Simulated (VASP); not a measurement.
Write the native input for VASP 6.6.1 that does the following.

- Task: relaxation of cell and atoms
- Functional: PBE
- Potentials or basis: VASP PAW PBE potentials, release 64 (Cd, F)
- Cutoff: 600 eV
- k mesh: 12 × 12 × 4
- Occupations: gaussian, width 0.1 eV
- Spin: no spin polarisation
- Dipole correction: no
- Further INCAR settings: ALGO = Normal; EDIFF = 1e-06; IBRION = 2; EDIFFG = -0.01; NSW = 100; ISIF = 3

The structure of Cd2F3 lies in POSCAR:

```
Cd2F3
1.0
    3.0990073799      0.0000000000      0.0000000000
    0.0000000000      3.0990073799      0.0000000000
    0.0000000000      0.0000000000      8.7642509336
Cd F
2 3
Direct
    0.0000000000      0.0000000000      0.8046797777
    0.0000000000      0.0000000000      0.1953202223
    0.5000000000      0.5000000000      0.0000000000
    0.5000000000      0.5000000000      0.3053863041
    0.5000000000      0.5000000000      0.6946136959
```

This cell differs from its parent crystal: atoms taken out.

The input as run:

INCAR

```
SYSTEM = Cd2F3
PREC = Accurate ; ENCUT = 600
EDIFF = 1E-6 ; ISMEAR = 0
SIGMA = 0.1 ; LREAL = .False.
LASPH = .True. ; NELM = 100
ALGO = Normal ; ISIF = 3
LWAVE = .False. ; LCHARG = .False.
GGA = PE ; IBRION = 2
NSW = 100 ; EDIFFG = -0.01
```

KPOINTS

```
regular mesh
0
Gamma
  12 12 4
  0 0 0
```

Potentials or basis: VASP PAW PBE potentials, release 64 (Cd, F).

Launch:

```bash
$ cat potpaw_PBE.64/Cd/POTCAR potpaw_PBE.64/F/POTCAR > POTCAR
$ mpirun -np 1 vasp_std > vasp.out
```

It gave:

The relaxed volume is 16.88 Å³/atom and the relaxed cell is a = 3.104 Å, b = 3.104 Å, c = 8.758 Å, α = 90.00°, β = 90.00°, γ = 90.00°. The space group after relaxing (to 0.1 Å) is P4/mmm (No. 123) and the energy gained by relaxing is 0.1 meV/atom. The ionic steps are 6, the pressure after relaxing is 0.0 GPa and the band gap on the k mesh is zero (an odd number of electrons rules out a gap without spin polarisation).

Caveat: the cell differs from its parent crystal (atoms taken out); an odd number of electrons without spin polarisation forces a metal; a magnetic or distorted state may lie lower.

Run time: 18 min on 1 thread of AMD EPYC 7R43 64-Core Processor (Zen 3) (shared host), peak memory 0.32 GiB.
